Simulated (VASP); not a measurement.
# MgGe2 (R-3m) in VASP: further runs, part 2 of 2

VASP 6.6.1. The steps go on from the part before.

## (3) Relaxation of cell and atoms, PBE

This run uses another cell than the first one, of 20.48 Å³/atom.

Contents of INCAR:

```
PREC = Accurate
ENCUT = 600
EDIFF = 1E-6
ISMEAR = 0
SIGMA = 0.1
LREAL = False
LASPH = True
NELM = 60
ALGO = Normal
ISIF = 3
LWAVE = False
LCHARG = False
GGA = PE
IBRION = 2
NSW = 80
EDIFFG = -0.05
```

Contents of KPOINTS:

```
regular mesh
0
Gamma
  6 6 6
```

Contents of POSCAR:

```
MgGe2
1.0
    1.8910577244      1.0918026863      4.9595724748
   -1.8910577244      1.0918026863      4.9595724748
    0.0000000000     -2.1836053725      4.9595724748
Mg Ge
1 2
Direct
    0.0000000000      0.0000000000      0.0000000000
    0.7978240743      0.7978240743      0.7978240743
    0.2021759257      0.2021759257      0.2021759257
```

Potentials or basis: VASP PAW PBE potentials, release 64 (Mg, Ge_d).

Command:

```sh
$ cat potpaw_PBE.64/Mg/POTCAR potpaw_PBE.64/Ge_d/POTCAR > POTCAR
$ mpirun -np 1 vasp_std > vasp.out
```

OUTCAR:

```text
PREC = Accurate
   ENCUT = 600
   EDIFF = 1E-6
   ISMEAR = 0
   LREAL = False
   LASPH = True
   NELM = 60
   ISIF = 3
   GGA = PE
   IBRION = 2
   NSW = 80
   EDIFFG = -0.05

 ion  position               nearest neighbor table
   1  0.000  0.000  0.000-   2 2.93   2 2.93   3 2.93   3 2.93   2 2.93   3 2.93   3 3.01   2 3.01

   2  0.798  0.798  0.798-   3 2.43   3 2.43   3 2.43   1 2.93   1 2.93   1 2.93   1 3.01
   3  0.202  0.202  0.202-   2 2.43   2 2.43   2 2.43   1 2.93   1 2.93   1 2.93   1 3.01

  LATTYP: Found a trigonal (rhomboedric) cell.
 ALAT       =     5.4189935925
 COS(alpha) =     0.7564420599

  Lattice vectors:

 A1 = (   1.8910577244,   1.0918026863,   4.9595724748)
 A2 = (  -1.8910577244,   1.0918026863,   4.9595724748)
 A3 = (   0.0000000000,  -2.1836053725,   4.9595724748)

[... 179 lines left out ...]

 E-fermi :   5.0761     XC(G=0):  -9.9650

 val. band max:        4.9668727491   @ k =   0.5000   0.1667   0.1667
 cond. band min:       5.1423287706   @ k =   0.3333   0.0000   0.0000
 fundamental gap:      0.1754560215
 Fermi energy:         5.0761186477

 k-point     1 :       0.0000    0.0000    0.0000
  band No.  band energies     occupation
      1     -19.5838      2.00000
      2     -19.5838      2.00000
      3     -19.4859      2.00000
      4     -19.4859      2.00000
      5     -19.4313      2.00000
      6     -19.3446      2.00000
[... 703 lines left out ...]
--------------------------------------- Ionic step        6  -------------------------------------------

 number of electron      30.0000004 magnetization

 Free energy of the ion-electron system (eV)
  ---------------------------------------------------
  ext. energy  EPLUGINS =         0.00000000
  ---------------------------------------------------
  free energy    TOTEN  =       -10.64942112 eV

  energy without entropy =      -10.64387725  energy(sigma->0) =      -10.64664919

 E-fermi :   4.5225     XC(G=0):  -9.7452

 val. band max:        4.4960575408   @ k =   0.3333   0.0000   0.0000
 cond. band min:       4.6704609825   @ k =  -0.3333   0.5000   0.3333
 fundamental gap:      0.1744034417
 Fermi energy:         4.5224555769

 k-point     1 :       0.0000    0.0000    0.0000
  band No.  band energies     occupation
      1     -20.0122      2.00000
      2     -20.0122      2.00000
      3     -19.9536      2.00000
      4     -19.9536      2.00000
      5     -19.9219      2.00000
      6     -19.8608      2.00000
[... 549 lines left out ...]
  FREE ENERGIE OF THE ION-ELECTRON SYSTEM (eV)
  ---------------------------------------------------
  free  energy   TOTEN  =       -10.6494211236 eV

  energy  without entropy=      -10.6438772519  energy(sigma->0) =      -10.64664919

 reached required accuracy - stopping structural energy minimisation
```

OSZICAR:

```text
N       E                     dE             d eps       ncg     rms          rms(c)
DAV:   1     0.202611441738E+03    0.20261E+03   -0.17357E+04  1257   0.412E+03
DAV:   2     0.183975615619E+02   -0.18421E+03   -0.17992E+03  1216   0.632E+02
DAV:   3    -0.972530197496E+01   -0.28123E+02   -0.27587E+02  1378   0.166E+02
DAV:   4    -0.108109308107E+02   -0.10856E+01   -0.10799E+01  1412   0.368E+01
[... 51 lines left out ...]
DAV:   3    -0.106495574636E+02    0.96906E-02   -0.20552E-02  1627   0.255E+00    0.102E-01
DAV:   4    -0.106494750349E+02    0.82429E-04   -0.38551E-03  1240   0.978E-01    0.570E-02
DAV:   5    -0.106494252496E+02    0.49785E-04   -0.15636E-04  1596   0.196E-01    0.246E-02
DAV:   6    -0.106494213689E+02    0.38807E-05   -0.25809E-05  1295   0.761E-02    0.315E-03
DAV:   7    -0.106494211236E+02    0.24529E-06   -0.11477E-06   753   0.188E-02
   6 F= -.10649421E+02 E0= -.10646649E+02  d E =-.440704E-02
```

CONTCAR:

```text
MgGe2
   1.00000000000000
     1.9995308226039947    1.1544296587533363    4.6865487440814872
    -1.9995308226039947    1.1544296587533363    4.6865487440814872
    -0.0000000000000000   -2.3088593174067236    4.6865487440828133
  Mg              Ge
     1     2
Direct
     1.0000000000000000    1.0000000000000000    0.0000000000000000
     0.7912302944157608    0.7912302944157608    0.7912302944157588
     0.2087697055842392    0.2087697055842392    0.2087697055842412

  0.00000000E+00  0.00000000E+00  0.00000000E+00
  0.00000000E+00  0.00000000E+00  0.00000000E+00
  0.00000000E+00  0.00000000E+00  0.00000000E+00
```

Run time: 3.4 min. Hardware: 1 thread of Intel Xeon 6975P-C (Granite Rapids), shared host; peak memory 0.34 GiB.

What came out:

```yaml
Free_energy: -10.6494 eV
Relaxed_volume: 21.64 Å³/atom
Relaxed_cell: a = 5.224 Å, b = 5.224 Å, c = 5.224 Å, α = 45.01°, β = 45.01°, γ = 45.01°
Space_group_after_relaxing_to_0.1_Å: R-3m (No. 166)
Energy_gained_by_relaxing: 60.7 meV/atom
Ionic_steps: 6
Pressure_after_relaxing: 0.0 GPa
Largest_force_after_relaxing: 0.006 eV/Å
Band_gap_on_the_k_mesh: zero (bands 15 and 16 overlap by 0.94 eV)
```

Forces in eV/Å, atoms in the order of the input:
```
Mg   0.000  0.000  0.000
Ge   0.000  0.000  0.006
Ge   0.000  0.000 -0.006
```

The path:
| step | energy change (eV) | largest force (eV/Å) | pressure (GPa) | volume (Å³) |
| --- | --- | --- | --- | --- |
| 1 | 0.0000 | 0.9708 | 4.98 | 61.44 |
| 2 | -0.1301 | 0.0863 | -1.52 | 67.25 |
| 3 | -0.1310 | 0.1445 | -1.13 | 66.75 |
| 4 | -0.1587 | 0.1519 | -0.75 | 65.94 |
| 5 | -0.1778 | 0.2130 | 0.54 | 64.34 |
| 6 | -0.1822 | 0.0064 | -0.05 | 64.91 |

Final structure:
```yaml
crystal:
  lattice:
    - [1.99953, 1.15443, 4.68655]
    - [-1.99953, 1.15443, 4.68655]
    - [0.00000, -2.30886, 4.68655]
  atoms:
    - { symbol: Mg, position: [0.00000, 0.00000, 0.00000] }
    - { symbol: Ge, position: [0.79123, 0.79123, 0.79123] }
    - { symbol: Ge, position: [0.20877, 0.20877, 0.20877] }
```

## (4) Single point, PBE

This run uses another cell than the first one, of 21.50 Å³/atom.

Contents of INCAR:

```
SYSTEM = MgGe2
  PREC = Accurate
  ENCUT = 520
  EDIFF = 1E-6
  ISMEAR = 0
  SIGMA = 0.1
  LREAL = .False.
  LASPH = .True.
  NELM = 80
  ALGO = Normal
  ISIF = 2
  LWAVE = .False.
  LCHARG = .False.
  GGA = PE
  NBANDS = 22
```

Contents of KPOINTS:

```
Automatic mesh
0
Gamma
  12 12 12
  0 0 0
```

Contents of POSCAR:

```
MgGe2
1.0
    1.9892420186      1.1484894149      4.7057210687
   -1.9892420186      1.1484894149      4.7057210687
    0.0000000000     -2.2969788298      4.7057210687
Mg Ge
1 2
Direct
    0.0000000000      0.0000000000      0.0000000000
    0.7912427224      0.7912427224      0.7912427224
    0.2087572776      0.2087572776      0.2087572776
```

Command:

```sh
$ cat potpaw_PBE.64/Mg/POTCAR potpaw_PBE.64/Ge_d/POTCAR > POTCAR
$ mpirun -np 1 vasp_std > vasp.out
```

It took 3.1 min on 1 thread of Intel Xeon 6975P-C (Granite Rapids), shared host; peak memory 0.41 GiB.

The run converged. Its results:

```yaml
Free_energy: -10.6812 eV
Pressure: -0.1 GPa
Largest_force: 0.014 eV/Å
Band_gap_on_the_k_mesh: zero (bands 15 and 16 overlap by 1.77 eV)
```

Forces on the atoms (eV/Å):
```
Mg   0.000  0.000  0.000
Ge   0.000  0.000 -0.014
Ge   0.000  0.000  0.014
```

Stress tensor (GPa, compression positive):
```
-0.03  0.00  0.00
 0.00 -0.03  0.00
 0.00  0.00 -0.16
```

Levels at points of the mesh, in eV from the Fermi level:
| k point | band 11 | band 12 | band 13 | band 14 | band 15 | band 16 | band 17 | band 18 | band 19 | band 20 |
| --- | --- | --- | --- | --- | --- | --- | --- | --- | --- | --- |
| (0.00, 0.00, 0.00) | -11.92 | -5.13 | -2.87 | -0.48 | -0.48 | 0.52 | 3.37 | 3.37 | 5.18 | 5.18 |
| (0.50, 0.00, 0.00) | -9.65 | -8.11 | -3.15 | -1.89 | -1.39 | 0.16 | 0.30 | 2.07 | 4.01 | 5.14 |
| (0.50, 0.50, 0.00) | -9.57 | -7.66 | -4.49 | -3.19 | -2.32 | 1.00 | 4.42 | 4.55 | 4.83 | 6.05 |
| (0.50, 0.50, 0.50) | -11.48 | -7.56 | -0.47 | -0.47 | -0.10 | 2.03 | 2.50 | 2.50 | 5.62 | 6.27 |

## (5) Relaxation of cell and atoms, PBE

Contents of INCAR:

```
SYSTEM = MgGe2
ALGO = Normal ; EDIFF = 1E-7
EDIFFG = -0.01 ; ENCUT = 600
GGA = PE ; IBRION = 2
ISIF = 3 ; ISMEAR = 0
LASPH = .True. ; LCHARG = .False.
LREAL = .False. ; LWAVE = .False.
NELM = 100 ; NSW = 80
PREC = Accurate ; SIGMA = 0.1
```

Contents of KPOINTS:

```
k-points
0
Gamma
  12 12 12
  0 0 0
```

Contents of POSCAR:

```
MgGe2
1.0
    1.9911346290      1.1495821141      4.7082026746
   -1.9911346290      1.1495821141      4.7082026746
    0.0000000000     -2.2991642281      4.7082026746
Mg Ge
1 2
Direct
    0.0000000000      0.0000000000      0.0000000000
    0.7917993236      0.7917993236      0.7917993236
    0.2082006764      0.2082006764      0.2082006764
```

Command:

```sh
$ cat potpaw_PBE.64/Mg/POTCAR potpaw_PBE.64/Ge_d/POTCAR > POTCAR
$ mpirun -np 1 vasp_std > vasp.out
```

Wall time 11 min (1 thread of Intel Xeon 6975P-C (Granite Rapids), shared host); peak memory 0.49 GiB.

The run converged. Its results:

| Item | Value |
| --- | --- |
| Free energy | -10.6814 eV |
| Relaxed volume | 21.46 Å³/atom |
| Relaxed cell | a = 5.231 Å, b = 5.231 Å, c = 5.231 Å, α = 44.68°, β = 44.68°, γ = 44.68° |
| Space group after relaxing (to 0.1 Å) | R-3m (No. 166) |
| Energy gained by relaxing | 0.4 meV/atom |
| Ionic steps | 5 |
| Pressure after relaxing | 0.0 GPa |
| Largest force after relaxing | 0.009 eV/Å |
| Band gap on the k mesh | zero (bands 15 and 16 overlap by 1.77 eV) |

Forces on the atoms (eV/Å):
```
Mg   0.000  0.000  0.000
Ge   0.000  0.000 -0.009
Ge   0.000  0.000  0.009
```

Stress tensor (GPa, compression positive):
```
 0.07  0.00  0.00
 0.00  0.07  0.00
 0.00  0.00 -0.05
```

The path:
```tsv
step	energy change (eV)	largest force (eV/Å)	pressure (GPa)	volume (Å³)
1	0.0000	0.1064	-0.07	64.66
2	-0.0008	0.0371	-0.08	64.58
3	-0.0009	0.0058	-0.06	64.54
4	-0.0010	0.0079	-0.02	64.44
5	-0.0011	0.0091	0.03	64.38
```

Final structure:
```
CELL_PARAMETERS angstrom
1.98847 1.14804 4.70026
-1.98847 1.14804 4.70026
0.00000 -2.29608 4.70026
ATOMIC_POSITIONS crystal
Mg 0.00000 0.00000 0.00000
Ge 0.79116 0.79116 0.79116
Ge 0.20884 0.20884 0.20884
```

Levels at points of the mesh, in eV from the Fermi level:
| k point | band 11 | band 12 | band 13 | band 14 | band 15 | band 16 | band 17 | band 18 | band 19 |
| --- | --- | --- | --- | --- | --- | --- | --- | --- | --- |
| (0.00, 0.00, 0.00) | -11.93 | -5.13 | -2.88 | -0.49 | -0.49 | 0.53 | 3.38 | 3.38 | 5.18 |
| (0.50, 0.00, 0.00) | -9.66 | -8.11 | -3.15 | -1.89 | -1.39 | 0.16 | 0.31 | 2.06 | 4.02 |
| (0.50, 0.50, 0.00) | -9.58 | -7.66 | -4.50 | -3.20 | -2.32 | 1.00 | 4.44 | 4.55 | 4.84 |
| (0.50, 0.50, 0.50) | -11.48 | -7.57 | -0.47 | -0.47 | -0.09 | 2.03 | 2.49 | 2.49 | 5.65 |

## (6) Summary

| task | cell | k mesh | cutoff (eV) | gap on the mesh (eV) | pressure (GPa) | relaxed volume (Å³/atom) | largest force (eV/Å) |
| --- | --- | --- | --- | --- | --- | --- | --- |
| single point | a = 5.240 Å, angles 44.7°, 3 atoms, atomic positions A | 6 × 6 × 6 | 520 | none | 0.1 | - | 0.06 |
| relaxation of cell and atoms | relaxed from a = 5.419 Å, angles 40.8°, 3 atoms, atomic positions B | 6 × 6 × 6 | 600 | none | 0.0 | 21.64 | 0.01 |
| single point | a = 5.236 Å, angles 44.7°, 3 atoms, atomic positions A | 12 × 12 × 12 | 520 | none | -0.1 | - | 0.01 |
| relaxation of cell and atoms | relaxed from a = 5.240 Å, angles 44.7°, 3 atoms, atomic positions A | 12 × 12 × 12 | 600 | none | 0.0 | 21.46 | 0.01 |

Alike in all rows: level PBE; potentials or basis VASP PAW PBE potentials, release 64 (Mg, Ge_d); no spin polarisation; smearing gaussian 0.1 eV.

Absolute energies hang on the potentials; compare differences alone.
